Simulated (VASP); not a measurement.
# VAsF (P4/nmm) in VASP: single point with PBE+U

Aim: the single point of VAsF with PBE+U.

All numbers are computed with VASP 6.6.1; they aren't measurements. Logs are shortened: lines on timing, memory, paths and dates and some standing lists are left out, and cuts for length are marked.

### 1 The cell of the first run

Symmetry: P4/nmm, No. 129, tetragonal system. Conventional cell: a = 3.328 Å, b = 3.328 Å, c = 7.532 Å, α = 90.00°, β = 90.00°, γ = 90.00°. As (site symmetry 4mm) has 5 V at 2.56 to 2.68 Å and 8 As at 2.89 to 3.33 Å and 4 F at 3.36 Å within 3.4 Å. F (site symmetry -4m2) has 4 F at 2.35 Å and 4 V at 2.55 Å within 3.1 Å. V (site symmetry 4mm) has 4 F at 2.55 Å and 5 As at 2.56 to 2.68 Å and 4 V at 3.33 Å within 3.4 Å.

### 2 Single point, PBE+U

The input, INCAR:

```
SYSTEM = VAsF
ALGO = Normal
EDIFF = 1E-6
ENCUT = 700
GGA = PE
GGA_COMPAT = .False.
ISIF = 2
ISMEAR = -1
LASPH = .True.
LCHARG = .False.
LDAU = .True.
LDAUJ = 0 0 0
LDAUL = -1 -1 2
LDAUPRINT = 1
LDAUTYPE = 2
LDAUU = 0 0 4
LMAXMIX = 4
LREAL = .False.
LWAVE = .False.
NBANDS = 44
NELM = 200
PREC = Accurate
SIGMA = 0.1
```

The input, KPOINTS:

```
k-points
0
Gamma
  5 5 3
  0 0 0
```

The input, POSCAR:

```
VAsF
1.0
    3.3284380000      0.0000000000      0.0000000000
    0.0000000000      3.3284380000      0.0000000000
    0.0000000000      0.0000000000      7.5317970000
As F V
2 2 2
Direct
    0.2500000000      0.2500000000      0.6117000000
    0.7500000000      0.7500000000      0.3883000000
    0.7500000000      0.2500000000      0.0000000000
    0.2500000000      0.7500000000      0.0000000000
    0.2500000000      0.2500000000      0.2558000000
    0.7500000000      0.7500000000      0.7442000000
```

Potentials or basis: VASP PAW PBE potentials, release 64 (As_d, F, V_sv).

Launch:

```bash
> cat potpaw_PBE.64/As_d/POTCAR potpaw_PBE.64/F/POTCAR potpaw_PBE.64/V_sv/POTCAR > POTCAR
> mpirun -np 1 vasp_std > vasp.out
```

OUTCAR:

```text
SYSTEM = VAsF
   EDIFF = 1E-6
   ENCUT = 700
   GGA = PE
   ISIF = 2
   ISMEAR = -1
   LASPH = .True.
   LREAL = .False.
   NELM = 200
   PREC = Accurate

 ion  position               nearest neighbor table
   1  0.250  0.250  0.612-   6 2.56   6 2.56   6 2.56   6 2.56   5 2.68   2 2.89   2 2.89   2 2.89
                             2 2.89
   2  0.750  0.750  0.388-   5 2.56   5 2.56   5 2.56   5 2.56   6 2.68   1 2.89   1 2.89   1 2.89
                             1 2.89
   3  0.750  0.250  0.000-
   4  0.250  0.750  0.000-
   5  0.250  0.250  0.256-   2 2.56   2 2.56   2 2.56   2 2.56   1 2.68
   6  0.750  0.750  0.744-   1 2.56   1 2.56   1 2.56   1 2.56   2 2.68

  LATTYP: Found a simple tetragonal cell.
 ALAT       =     3.3284380000
 C/A-ratio  =     2.2628623396

  Lattice vectors:

 A1 = (   3.3284380000,   0.0000000000,   0.0000000000)
 A2 = (   0.0000000000,   3.3284380000,   0.0000000000)
 A3 = (   0.0000000000,   0.0000000000,   7.5317970000)

Analysis of symmetry for initial positions (statically):
=====================================================================
 Subroutine PRICEL returns:
 Original cell was already a primitive cell.

 Routine SETGRP: Setting up the symmetry group for a
 simple tetragonal supercell.

 Subroutine GETGRP returns: Found 16 space group operations
 (whereof  4 operations were pure point group operations)
 out of a pool of 16 trial point group operations.

The static configuration has the point symmetry C_2h.
 The point group associated with its full space group is D_4h.

Analysis of symmetry for dynamics (positions and initial velocities):
=====================================================================
 Subroutine PRICEL returns:
 Original cell was already a primitive cell.

 Routine SETGRP: Setting up the symmetry group for a
 simple tetragonal supercell.

 Subroutine GETGRP returns: Found 16 space group operations
 (whereof  4 operations were pure point group operations)
 out of a pool of 16 trial point group operations.

The dynamic configuration has the point symmetry C_2h.
 The point group associated with its full space group is D_4h.

 Subroutine INISYM returns: Found 16 space group operations
 (whereof  4 operations are pure point group operations),
 and found     1 'primitive' translations

----------------------------------------------------------------------------------------

                                     Primitive cell

  volume of cell :      83.4410

  direct lattice vectors                    reciprocal lattice vectors
     3.328438000  0.000000000  0.000000000     0.300441228  0.000000000  0.000000000
     0.000000000  3.328438000  0.000000000     0.000000000  0.300441228  0.000000000
     0.000000000  0.000000000  7.531797000     0.000000000  0.000000000  0.132770440

  length of vectors
     3.328438000  3.328438000  7.531797000     0.300441228  0.300441228  0.132770440

  position of ions in fractional coordinates (direct lattice)
     0.250000000  0.250000000  0.611700000
     0.750000000  0.750000000  0.388300000
     0.750000000  0.250000000  0.000000000
     0.250000000  0.750000000  0.000000000
     0.250000000  0.250000000  0.255800000
     0.750000000  0.750000000  0.744200000

[... 98 lines left out ...]
   AEXX    =    0.0000 exact exchange contribution
   IVDW    =     0    specifies the selected vdW correction
   LEPSILON=     F    determine dielectric tensor
   LRPA    =     F    only Hartree local field effects (RPA)
 non-spin polarized calculation
  energy-cutoff  :      700.00
  volume of cell :       83.44
 maximum number of plane-waves:      3524
 NGX is ok and might be reduce to    30
   NGX = 15   NGY = 15   NGZ = 33

atom =   5  type =  3  l = 2

 onsite density matrix

spin component  1

  0.5403 -0.0000  0.0000  0.0000 -0.0000
 -0.0000  0.1227 -0.0000 -0.0000 -0.0000
  0.0000 -0.0000  0.4893 -0.0000 -0.0000
  0.0000 -0.0000 -0.0000  0.1227 -0.0000
 -0.0000 -0.0000 -0.0000 -0.0000  0.1776

spin component  2

  0.5403 -0.0000  0.0000  0.0000 -0.0000
 -0.0000  0.1227 -0.0000 -0.0000 -0.0000
  0.0000 -0.0000  0.4893 -0.0000 -0.0000
  0.0000 -0.0000 -0.0000  0.1227 -0.0000
 -0.0000 -0.0000 -0.0000 -0.0000  0.1776

 occupancies and eigenvectors

  o =  0.1227  v =  0.0000  0.9899 -0.0000 -0.1420  0.0000  0.0000  0.0000  0.0000  0.0000  0.0000      0.0000  0.0000  0.0000  0.0000  0.0000  0.0000  0.0000  0.0000  0.0000  0.0000
  o =  0.1227  v =  0.0000  0.0000  0.0000  0.0000  0.0000  0.0000  0.9899 -0.0000 -0.1420  0.0000      0.0000  0.0000  0.0000  0.0000  0.0000  0.0000  0.0000  0.0000  0.0000  0.0000
  o =  0.1227  v =  0.0000 -0.1420 -0.0000 -0.9899 -0.0000  0.0000  0.0000  0.0000  0.0000  0.0000      0.0000  0.0000  0.0000  0.0000  0.0000  0.0000  0.0000  0.0000  0.0000  0.0000
  o =  0.1227  v =  0.0000  0.0000  0.0000  0.0000  0.0000  0.0000 -0.1420 -0.0000 -0.9899 -0.0000      0.0000  0.0000  0.0000  0.0000  0.0000  0.0000  0.0000  0.0000  0.0000  0.0000
  o =  0.1776  v =  0.0000  0.0000  0.0000  0.0000  0.0000  0.0000  0.0000 -0.0000  0.0000 -1.0000      0.0000  0.0000  0.0000  0.0000  0.0000  0.0000  0.0000  0.0000  0.0000  0.0000
  o =  0.1776  v =  0.0000  0.0000 -0.0000  0.0000 -1.0000  0.0000  0.0000  0.0000  0.0000  0.0000      0.0000  0.0000  0.0000  0.0000  0.0000  0.0000  0.0000  0.0000  0.0000  0.0000
  o =  0.4893  v =  0.0000  0.0000  0.0000  0.0000  0.0000  0.0000 -0.0000 -1.0000 -0.0000 -0.0000      0.0000  0.0000  0.0000  0.0000  0.0000  0.0000  0.0000  0.0000  0.0000  0.0000
  o =  0.4893  v =  0.0000 -0.0000 -1.0000 -0.0000 -0.0000  0.0000  0.0000  0.0000  0.0000  0.0000      0.0000  0.0000  0.0000  0.0000  0.0000  0.0000  0.0000  0.0000  0.0000  0.0000
  o =  0.5403  v =  1.0000  0.0000  0.0000  0.0000  0.0000  0.0000  0.0000  0.0000  0.0000  0.0000      0.0000  0.0000  0.0000  0.0000  0.0000  0.0000  0.0000  0.0000  0.0000  0.0000
  o =  0.5403  v =  0.0000  0.0000  0.0000  0.0000  0.0000  1.0000  0.0000  0.0000  0.0000  0.0000      0.0000  0.0000  0.0000  0.0000  0.0000  0.0000  0.0000  0.0000  0.0000  0.0000

atom =   6  type =  3  l = 2

 onsite density matrix

spin component  1

  0.5403 -0.0000 -0.0000 -0.0000  0.0000
 -0.0000  0.1227  0.0000 -0.0000  0.0000
 -0.0000  0.0000  0.4893 -0.0000 -0.0000
 -0.0000 -0.0000 -0.0000  0.1227  0.0000
  0.0000  0.0000 -0.0000  0.0000  0.1776

spin component  2

  0.5403 -0.0000 -0.0000 -0.0000  0.0000
 -0.0000  0.1227  0.0000 -0.0000  0.0000
 -0.0000  0.0000  0.4893 -0.0000 -0.0000
 -0.0000 -0.0000 -0.0000  0.1227  0.0000
  0.0000  0.0000 -0.0000  0.0000  0.1776

 occupancies and eigenvectors

  o =  0.1227  v =  0.0000 -0.0009 -0.0000  1.0000  0.0000  0.0000  0.0000  0.0000  0.0000  0.0000      0.0000  0.0000  0.0000  0.0000  0.0000  0.0000  0.0000  0.0000  0.0000  0.0000
  o =  0.1227  v =  0.0000  0.0000  0.0000  0.0000  0.0000  0.0000 -0.0009 -0.0000  1.0000  0.0000      0.0000  0.0000  0.0000  0.0000  0.0000  0.0000  0.0000  0.0000  0.0000  0.0000
  o =  0.1227  v =  0.0000  1.0000 -0.0000  0.0009  0.0000  0.0000  0.0000  0.0000  0.0000  0.0000      0.0000  0.0000  0.0000  0.0000  0.0000  0.0000  0.0000  0.0000  0.0000  0.0000
  o =  0.1227  v =  0.0000  0.0000  0.0000  0.0000  0.0000  0.0000  1.0000 -0.0000  0.0009  0.0000      0.0000  0.0000  0.0000  0.0000  0.0000  0.0000  0.0000  0.0000  0.0000  0.0000
  o =  0.1776  v =  0.0000  0.0000  0.0000  0.0000  0.0000  0.0000  0.0000  0.0000 -0.0000  1.0000      0.0000  0.0000  0.0000  0.0000  0.0000  0.0000  0.0000  0.0000  0.0000  0.0000
  o =  0.1776  v =  0.0000  0.0000  0.0000 -0.0000  1.0000  0.0000  0.0000  0.0000  0.0000  0.0000      0.0000  0.0000  0.0000  0.0000  0.0000  0.0000  0.0000  0.0000  0.0000  0.0000
  o =  0.4893  v =  0.0000  0.0000  0.0000  0.0000  0.0000  0.0000  0.0000  1.0000  0.0000 -0.0000      0.0000  0.0000  0.0000  0.0000  0.0000  0.0000  0.0000  0.0000  0.0000  0.0000
  o =  0.4893  v =  0.0000  0.0000  1.0000  0.0000 -0.0000  0.0000  0.0000  0.0000  0.0000  0.0000      0.0000  0.0000  0.0000  0.0000  0.0000  0.0000  0.0000  0.0000  0.0000  0.0000
  o =  0.5403  v =  0.0000  0.0000  0.0000  0.0000  0.0000  1.0000  0.0000  0.0000  0.0000  0.0000      0.0000  0.0000  0.0000  0.0000  0.0000  0.0000  0.0000  0.0000  0.0000  0.0000
  o =  0.5403  v =  1.0000  0.0000  0.0000  0.0000  0.0000  0.0000  0.0000  0.0000  0.0000  0.0000      0.0000  0.0000  0.0000  0.0000  0.0000  0.0000  0.0000  0.0000  0.0000  0.0000

 number of electron      69.9999997 magnetization

 Free energy of the ion-electron system (eV)
  ---------------------------------------------------
  ext. energy  EPLUGINS =         0.00000000
  ---------------------------------------------------
  free energy    TOTEN  =       -28.20370941 eV

  energy without entropy =      -28.09071232  energy(sigma->0) =      -28.14721086

 E-fermi :   5.8696     XC(G=0): -11.6347

 val. band max:        5.8451838610   @ k =   0.4000   0.4000   0.3333
 cond. band min:       5.8808655271   @ k =   0.2000   0.2000   0.0000
 fundamental gap:      0.0356816661
 Fermi energy:         5.8695562874

 k-point     1 :       0.0000    0.0000    0.0000
  band No.  band energies     occupation
      1     -59.8383      2.00000
      2     -59.8380      2.00000
      3     -33.7344      2.00000
      4     -33.7299      2.00000
      5     -33.5892      2.00000
      6     -33.5892      2.00000
[... 553 lines left out ...]
     43       8.2928      0.00000
     44       9.2321      0.00000

------------------------ aborting loop because EDIFF is reached ----------------------------------------

  FORCE on cell =-STRESS in cart. coord.  units (eV):
  Direction    XX          YY          ZZ          XY          YZ          ZX
  --------------------------------------------------------------------------------------
  -------------------------------------------------------------------------------------
  Total        4.7520992      4.7520992    -12.8762236      0.0000000     -0.0000000      0.0000000
  in kB       91.2465668     91.2465668   -247.2404598      0.0000000     -0.0000000      0.0000000
  external PRESSURE =     -21.5824421 kB  Pullay stress =       0.0000000 kB

 VOLUME and BASIS-vectors are now :
 -----------------------------------------------------------------------------
  energy-cutoff  :      700.00
  volume of cell :       83.44
      direct lattice vectors                 reciprocal lattice vectors
     3.328438000  0.000000000  0.000000000     0.300441228  0.000000000  0.000000000
     0.000000000  3.328438000  0.000000000     0.000000000  0.300441228  0.000000000
     0.000000000  0.000000000  7.531797000     0.000000000  0.000000000  0.132770440

 POSITION                                       TOTAL-FORCE (eV/Angst)
 -----------------------------------------------------------------------------------
      0.83211      0.83211      4.60720         0.000000      0.000000      0.067074
      2.49633      2.49633      2.92460        -0.000000     -0.000000     -0.067074
      2.49633      0.83211      0.00000         0.000000     -0.000000      0.000000
      0.83211      2.49633      0.00000         0.000000     -0.000000      0.000000
      0.83211      0.83211      1.92663        -0.000000     -0.000000     -3.796216
      2.49633      2.49633      5.60516         0.000000      0.000000      3.796216
 -----------------------------------------------------------------------------------
    total drift:                                0.000000      0.000000     -0.000000

  FREE ENERGIE OF THE ION-ELECTRON SYSTEM (eV)
  ---------------------------------------------------
  free  energy   TOTEN  =       -28.2037094063 eV

  energy  without entropy=      -28.0907123207  energy(sigma->0) =      -28.14721086
```

It took 1.8 min on 1 thread of Intel Xeon Platinum 8259CL at 2.50GHz (Skylake/Cascade Lake), shared host; peak memory 0.26 GiB.

What came out:

```yaml
Free_energy: -28.2037 eV
Pressure: -2.2 GPa
Largest_force: 3.796 eV/Å
Band_gap_on_the_k_mesh: zero (bands 35 and 36 overlap by 0.98 eV)
```

Forces on the atoms (eV/Å):
```
As   0.000  0.000  0.067
As   0.000  0.000 -0.067
F    0.000  0.000  0.000
F    0.000  0.000  0.000
V    0.000  0.000 -3.796
V    0.000  0.000  3.796
```

Stress tensor (GPa, compression positive):
```
  9.12   0.00   0.00
  0.00   9.12   0.00
  0.00   0.00 -24.72
```

Eigenvalues of the final occupation matrices:
```tsv
site	spin	trace	eigenvalues
site 5 d	1	1.45	0.12 0.12 0.18 0.49 0.54
site 5 d	2	1.45	0.12 0.12 0.18 0.49 0.54
site 6 d	1	1.45	0.12 0.12 0.18 0.49 0.54
site 6 d	2	1.45	0.12 0.12 0.18 0.49 0.54
```

Caveat: the k points lie up to 0.38 Å⁻¹ apart, too coarse for converged energies and pressures of a metal; the run has no spin polarisation; U without spin polarisation on a metal has little footing; forces of over 1 eV/Å act on the atoms, so gaps and moduli don't describe the material at rest.

The gap in the log of VASP goes by the Fermi energy; the results here count the filled bands.